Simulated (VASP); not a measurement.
MnO (rocksalt type): electric field gradients with PBE

Crystal: MnO (rocksalt type).

```xyz
2
Lattice="0.0000 2.2417 2.2417 2.2417 0.0000 2.2417 2.2417 2.2417 0.0000" Properties=species:S:1:pos:R:3 pbc="T T T"
Mn    0.0000    0.0000    0.0000
O     2.2417    2.2417    2.2417
```

This cell differs from its parent crystal: volume scaled by 1.03.

| Item | Value |
| --- | --- |
| Program | VASP 6.6.1 |
| Task | electric field gradients |
| Functional | PBE |
| Potentials or basis | VASP PAW PBE potentials, release 64 (Mn_pv, O) |
| Cutoff | 520 eV |
| k mesh | 13 × 13 × 13 |
| Occupations | fermi-dirac, width 0.05 eV |
| Spin | collinear spin, ferromagnetic start |
| Starting moments | [4.0, 0.0] μB |
| Dipole correction | no |
| Further INCAR settings | ALGO = Normal; EDIFF = 1e-08; NBANDS = 20 |

- Pressure: -2.5 GPa
- Net moment: 4.83 μB per cell
- Site moments: Mn +4.38; O +0.21 μB
- Valence electrons inside the program's atomic spheres: Mn 11.33; O 4.97

Levels at points of the mesh, in eV from the Fermi level:
Spin up:
| k point | band 8 | band 9 | band 10 | band 11 | band 12 | band 13 | band 14 | band 15 | band 16 | band 17 |
| --- | --- | --- | --- | --- | --- | --- | --- | --- | --- | --- |
| (0.00, 0.00, 0.00) | -3.18 | -3.18 | -3.18 | -2.67 | -2.67 | -0.60 | 13.92 | 16.15 | 16.15 | 16.15 |
Spin down:
```
           k point  band 4  band 5  band 6  band 7  band 8  band 9  band 10  band 11
(0.00, 0.00, 0.00)  -19.58   -3.21   -3.21   -3.21    0.74    0.84     0.84     0.84
```

It took 42 s on 1 thread of Intel(R) Xeon(R) Platinum 8375C CPU @ 2.90GHz (Ice Lake), with other jobs on the host, peak memory 0.19 GiB.

Caveat: without QUAD_EFG the Cq values of the log hold for a quadrupole moment of 1 mb, not for the nuclei; a cell with one magnetic atom can't hold antiferromagnetic order, which such compounds often take; semilocal functionals often make such compounds metallic where correlation or magnetic order opens a gap, which also shifts bond lengths.
